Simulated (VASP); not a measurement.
# B3N (P6_322) in VASP: single point with PBE

Aim: the single point of B3N with PBE.

Program: VASP 6.6.1. These are calculated values, not measurements. Logs are shortened: lines on timing, memory, paths and dates and some standing lists are left out, and cuts for length are marked.

## (1) The cell of the first run

It takes space group P6_322 (No. 182, hexagonal). The conventional cell has a = 4.331 Å, b = 4.331 Å, c = 3.079 Å, α = 90.00°, β = 90.00°, γ = 120.00°. B (site symmetry 2) has 2 N at 1.82 Å and 6 B at 1.89 to 1.90 Å within 2.4 Å. N (site symmetry 32) has 6 B at 1.82 Å within 2.4 Å.

The cell was generated, and may not be a known phase.

## (2) Single point, PBE

Contents of INCAR:

```
  ALGO = Normal
  EDIFF = 1E-6
  ENCUT = 600
  GGA = PE
  GGA_COMPAT = F
  ISIF = 2
  ISMEAR = 0
  LASPH = T
  LCHARG = F
  LREAL = F
  LWAVE = F
  NBANDS = 24
  NELM = 120
  PREC = Accurate
  SIGMA = 0.2
```

Contents of KPOINTS:

```
k-points
0
Gamma
  4 4 4
```

Contents of POSCAR:

```
B3N
1.0
    4.3309113966      0.0000000000      0.0000000000
   -2.1654556983      3.7506792910      0.0000000000
    0.0000000000      0.0000000000      3.0793125595
B N
6 2
Direct
    0.0000000000      0.7471606857      0.0000000000
    0.2528393143      0.2528393143      0.0000000000
    0.7471606857      0.0000000000      0.0000000000
    0.2528393143      0.0000000000      0.5000000000
    0.7471606857      0.7471606857      0.5000000000
    0.0000000000      0.2528393143      0.5000000000
    0.3333333333      0.6666666667      0.2500000000
    0.6666666667      0.3333333333      0.7500000000
```

Potentials or basis: VASP PAW PBE potentials, release 64 (B, N).

On the command line:

```
> cat potpaw_PBE.64/B/POTCAR potpaw_PBE.64/N/POTCAR > POTCAR
> mpirun -np 1 vasp_std > vasp.out
```

OUTCAR:

```text
EDIFF = 1E-6
   ENCUT = 600
   GGA = PE
   ISIF = 2
   ISMEAR = 0
   LASPH = T
   LREAL = F
   NELM = 120
   PREC = Accurate

 ion  position               nearest neighbor table
   1  0.000  0.747  0.000-   7 1.82   8 1.82   5 1.89   5 1.89   4 1.89   4 1.89   3 1.90   2 1.90

   2  0.253  0.253  0.000-   8 1.82   7 1.82   6 1.89   6 1.89   4 1.89   4 1.89   3 1.90   1 1.90

   3  0.747  0.000  0.000-   8 1.82   7 1.82   5 1.89   6 1.89   5 1.89   6 1.89   2 1.90   1 1.90

   4  0.253  0.000  0.500-   7 1.82   8 1.82   1 1.89   2 1.89   1 1.89   2 1.89   6 1.90   5 1.90

   5  0.747  0.747  0.500-   7 1.82   8 1.82   1 1.89   1 1.89   3 1.89   3 1.89   4 1.90   6 1.90

   6  0.000  0.253  0.500-   8 1.82   7 1.82   2 1.89   2 1.89   3 1.89   3 1.89   4 1.90   5 1.90

   7  0.333  0.667  0.250-   1 1.82   4 1.82   3 1.82   6 1.82   5 1.82   2 1.82
   8  0.667  0.333  0.750-   6 1.82   3 1.82   4 1.82   1 1.82   2 1.82   5 1.82

  LATTYP: Found a hexagonal cell.
 ALAT       =     4.3309113966
 C/A-ratio  =     0.7110079790

  Lattice vectors:

 A1 = (   4.3309113966,   0.0000000000,   0.0000000000)
 A2 = (  -2.1654556983,   3.7506792910,   0.0000000000)
 A3 = (   0.0000000000,   0.0000000000,   3.0793125595)

Analysis of symmetry for initial positions (statically):
=====================================================================
 Subroutine PRICEL returns:
 Original cell was already a primitive cell.

 Routine SETGRP: Setting up the symmetry group for a
 hexagonal supercell.

 Subroutine GETGRP returns: Found 12 space group operations
 (whereof  6 operations were pure point group operations)
 out of a pool of 24 trial point group operations.

The static configuration has the point symmetry D_3 .
 The point group associated with its full space group is D_6 .

Analysis of symmetry for dynamics (positions and initial velocities):
=====================================================================
 Subroutine PRICEL returns:
 Original cell was already a primitive cell.

 Routine SETGRP: Setting up the symmetry group for a
 hexagonal supercell.

 Subroutine GETGRP returns: Found 12 space group operations
 (whereof  6 operations were pure point group operations)
 out of a pool of 24 trial point group operations.

The dynamic configuration has the point symmetry D_3 .
 The point group associated with its full space group is D_6 .

 Subroutine INISYM returns: Found 12 space group operations
 (whereof  6 operations are pure point group operations),
 and found     1 'primitive' translations

----------------------------------------------------------------------------------------

                                     Primitive cell

  volume of cell :      50.0199

  direct lattice vectors                    reciprocal lattice vectors
     4.330911397  0.000000000  0.000000000     0.230898282  0.133309185  0.000000000
    -2.165455698  3.750679291  0.000000000     0.000000000  0.266618370  0.000000000
     0.000000000  0.000000000  3.079312559     0.000000000  0.000000000  0.324747807

  length of vectors
     4.330911397  4.330911397  3.079312559     0.266618370  0.266618370  0.324747807

  position of ions in fractional coordinates (direct lattice)
     1.000000000  0.747160686  0.000000000
     0.252839314  0.252839314  0.000000000
     0.747160686  0.000000000  0.000000000
     0.252839314  0.000000000  0.500000000
     0.747160686  0.747160686  0.500000000
     1.000000000  0.252839314  0.500000000
     0.333333333  0.666666667  0.250000000
     0.666666667  0.333333333  0.750000000

  ion indices of the primitive-cell ions
   primitive index   ion index
                 1           1
                 2           2
                 3           3
                 4           4
                 5           5
                 6           6
                 7           7
                 8           8

----------------------------------------------------------------------------------------

 KPOINTS: k-points

Automatic generation of k-mesh.
 Grid dimensions read from file:
 generate k-points for:    4    4    4

 Generating k-lattice:

  Cartesian coordinates                     Fractional coordinates (reciprocal lattice)
     0.057724570  0.033327296  0.000000000     0.250000000 -0.000000000  0.000000000
     0.000000000  0.066654593  0.000000000     0.000000000  0.250000000  0.000000000
     0.000000000  0.000000000  0.081186952     0.000000000  0.000000000  0.250000000

  Length of vectors
     0.066654593  0.066654593  0.081186952

  Shift w.r.t. Gamma in fractional coordinates (k-lattice)
     0.000000000  0.000000000  0.000000000

 Subroutine IBZKPT returns following result:
 ===========================================

 Found     12 irreducible k-points:

 Following reciprocal coordinates:
            Coordinates               Weight
  0.000000  0.000000  0.000000      1.000000
  0.250000  0.000000  0.000000      6.000000
  0.500000  0.000000  0.000000      3.000000
  0.250000  0.250000  0.000000      6.000000
  0.000000  0.000000  0.250000      2.000000
  0.250000  0.000000  0.250000     12.000000
  0.500000  0.000000  0.250000      6.000000
  0.250000  0.250000  0.250000     12.000000
  0.000000  0.000000  0.500000      1.000000
  0.250000  0.000000  0.500000      6.000000
  0.500000  0.000000  0.500000      3.000000
  0.250000  0.250000  0.500000      6.000000
   k-points           NKPTS =     12   k-points in BZ     NKDIM =     12   number of bands    NBANDS=     24
   number of dos      NEDOS =    301   number of ions     NIONS =      8
   total plane-waves  NPLWV =  36288
   dimension x,y,z NGX =    36 NGY =   36 NGZ =   28
   dimension x,y,z NGXF=    72 NGYF=   72 NGZF=   56
   ions per type =               6   2
   NGX,Y,Z   is equivalent  to a cutoff of  13.82, 13.82, 15.12 a.u.
   NGXF,Y,Z  is equivalent  to a cutoff of  27.64, 27.64, 30.23 a.u.
 SYSTEM =  unknown system
   PREC   = accura    normal or accurate (medium, high low for compatibility)
   ISTART =      0    job   : 0-new  1-cont  2-samecut
   ICHARG =      2    charge: 1-file 2-atom 10-const
   ISPIN  =      1    spin polarized calculation?
   LNONCOLLINEAR =      F non collinear calculations
   LSORBIT =      F    spin-orbit coupling
   LASPH  =      T    aspherical Exc in radial PAW
   ENCUT  =  600.0 eV  44.10 Ry    6.64 a.u.   8.65  8.65  6.15*2*pi/ulx,y,z
   NELM   =    120;   NELMIN=  2; NELMDL= -5     # of ELM steps
   EDIFF  = 0.1E-05   stopping-criterion for ELM
   LREAL  =      F    real-space projection
   EDIFFG = 0.1E-04   stopping-criterion for IOM
   NSW    =      0    number of steps for IOM
   IBRION =     -1    ionic relax: 0-MD 1-quasi-New 2-CG
   NFREE  =      0    steps in history (QN), initial steepest desc. (CG)
   ISIF   =      2    stress and relaxation
   ISYM   =      2    0-nonsym 1-usesym 2-fastsym
   POTIM  = 0.5000    time-step for ionic-motion
   TEBEG  =    0.0;   TEEND  =   0.0 temperature during run
   PSTRESS=    0.0 pullay stress
   NELECT =      28.0000    total number of electrons
   NUPDOWN=      -1.0000    fix difference up-down
   EMIN   =  10.00;   EMAX   =-10.00  energy-range for DOS
   EFERMI =   0.00;   METHOD = LEGACY
   ISMEAR =     0;   SIGMA  =   0.20  broadening in eV -4-tet -1-fermi 0-gaus
   EFERMI_NEDOS =   21; number of points for ismear=-14 and -15
   IALGO  =     38    algorithm
   IMIX   =      4    mixing-type and parameters
     AMIX     =   0.40;   BMIX     =  1.00
     AMIX_MAG =   1.60;   BMIX_MAG =  1.00
  volume/ion in A,a.u.               =       6.25        42.19
  Fermi-wavevector in a.u.,A,eV,Ry     =   1.349211  2.549639 24.767638  1.820370
  Thomas-Fermi vector in A             =   2.476816
   LORBIT       =      0    0 simple, 1 ext, 2 COOP (PROOUT), +10 PAW based schemes
   GGA     = PE    functional components
   LHFCALC =     F    Hartree Fock is set to
   AEXX    =    0.0000 exact exchange contribution
   IVDW    =     0    specifies the selected vdW correction
   LEPSILON=     F    determine dielectric tensor
   LRPA    =     F    only Hartree local field effects (RPA)
 non-spin polarized calculation
 Gauss-broadening in eV      SIGMA  =   0.20
  energy-cutoff  :      600.00
  volume of cell :       50.02
 maximum number of plane-waves:      1681
 NGX is ok and might be reduce to    36

 number of electron      27.9999998 magnetization

 Free energy of the ion-electron system (eV)
  ---------------------------------------------------
  ext. energy  EPLUGINS =         0.00000000
  ---------------------------------------------------
  free energy    TOTEN  =       -48.53890121 eV

  energy without entropy =      -48.52045961  energy(sigma->0) =      -48.52968041

 E-fermi :   8.9132     XC(G=0): -12.7158

 val. band max:        8.9017409136   @ k =   0.5000   0.0000   0.2500
 cond. band min:       9.3399755250   @ k =   0.2500   0.2500   0.2500
 fundamental gap:      0.4382346114
 Fermi energy:         8.9131674187

 k-point     1 :       0.0000    0.0000    0.0000
  band No.  band energies     occupation
      1     -11.3800      2.00000
      2      -7.3868      2.00000
      3      -4.4934      2.00000
      4      -1.4708      2.00000
      5      -1.4708      2.00000
      6      -1.3037      2.00000
[... 16 lines left out ...]
     23      17.4257      0.00000
     24      17.7868      0.00000

 k-point     2 :       0.2500    0.0000    0.0000
  band No.  band energies     occupation
      1     -10.9338      2.00000
      2      -8.0268      2.00000
      3      -5.7360      2.00000
      4      -2.7322      2.00000
      5      -1.2727      2.00000
      6       0.5560      2.00000
[... 16 lines left out ...]
     23      16.7352      0.00000
     24      17.7753      0.00000
[... 241 lines left out ...]
     23      18.7676      0.00000
     24      18.7676      0.00000

 k-point    12 :       0.2500    0.2500    0.5000
  band No.  band energies     occupation
      1      -8.5645      2.00000
      2      -8.5645      2.00000
      3      -4.4259      2.00000
      4      -4.4259      2.00000
      5      -2.0799      2.00000
      6      -2.0799      2.00000
[... 16 lines left out ...]
     23      17.9088      0.00000
     24      17.9088      0.00000

------------------------ aborting loop because EDIFF is reached ----------------------------------------

  FORCE on cell =-STRESS in cart. coord.  units (eV):
  Direction    XX          YY          ZZ          XY          YZ          ZX
  --------------------------------------------------------------------------------------
  -------------------------------------------------------------------------------------
  Total       -0.0928033     -0.0928033     -0.1746626      0.0000000      0.0000000      0.0000000
  in kB       -2.9725622     -2.9725622     -5.5945813      0.0000000      0.0000000      0.0000000
  external PRESSURE =      -3.8465686 kB  Pullay stress =       0.0000000 kB

 VOLUME and BASIS-vectors are now :
 -----------------------------------------------------------------------------
  energy-cutoff  :      600.00
  volume of cell :       50.02
      direct lattice vectors                 reciprocal lattice vectors
     4.330911397  0.000000000  0.000000000     0.230898282  0.133309185  0.000000000
    -2.165455698  3.750679291  0.000000000     0.000000000  0.266618370  0.000000000
     0.000000000  0.000000000  3.079312559     0.000000000  0.000000000  0.324747807

 POSITION                                       TOTAL-FORCE (eV/Angst)
 -----------------------------------------------------------------------------------
     -1.61794      2.80236      0.00000         0.004236     -0.007337     -0.000000
      0.54751      0.94832      0.00000         0.004236      0.007337     -0.000000
      3.23589      0.00000      0.00000        -0.008472     -0.000000     -0.000000
      1.09502      0.00000      1.53966         0.008472     -0.000000     -0.000000
      1.61794      2.80236      1.53966        -0.004236     -0.007337     -0.000000
     -0.54751      0.94832      1.53966        -0.004236      0.007337     -0.000000
     -0.00000      2.50045      0.76983         0.000000     -0.000000      0.000000
      2.16546      1.25023      2.30948         0.000000      0.000000     -0.000000
 -----------------------------------------------------------------------------------
    total drift:                               -0.000000      0.000000     -0.000000

  FREE ENERGIE OF THE ION-ELECTRON SYSTEM (eV)
  ---------------------------------------------------
  free  energy   TOTEN  =       -48.5389012076 eV

  energy  without entropy=      -48.5204596128  energy(sigma->0) =      -48.52968041
```

Run time: 19 s. Hardware: 1 thread of Intel Xeon 8481C, shared host; peak memory 0.17 GiB.

What came out:

```yaml
Free_energy: -48.5389 eV
Pressure: -0.4 GPa
Largest_force: 0.008 eV/Å
Band_gap_on_the_k_mesh: zero (bands 14 and 15 overlap by 1.32 eV)
```

Forces on the atoms (eV/Å):
```
B    0.004 -0.007  0.000
B    0.004  0.007  0.000
B   -0.008  0.000  0.000
B    0.008  0.000  0.000
B   -0.004 -0.007  0.000
B   -0.004  0.007  0.000
N    0.000  0.000  0.000
N    0.000  0.000  0.000
```

Caveat: the k points lie up to 0.51 Å⁻¹ apart, too coarse for converged energies and pressures of a metal.

The gap in the log of VASP goes by the Fermi energy; the results here count the filled bands.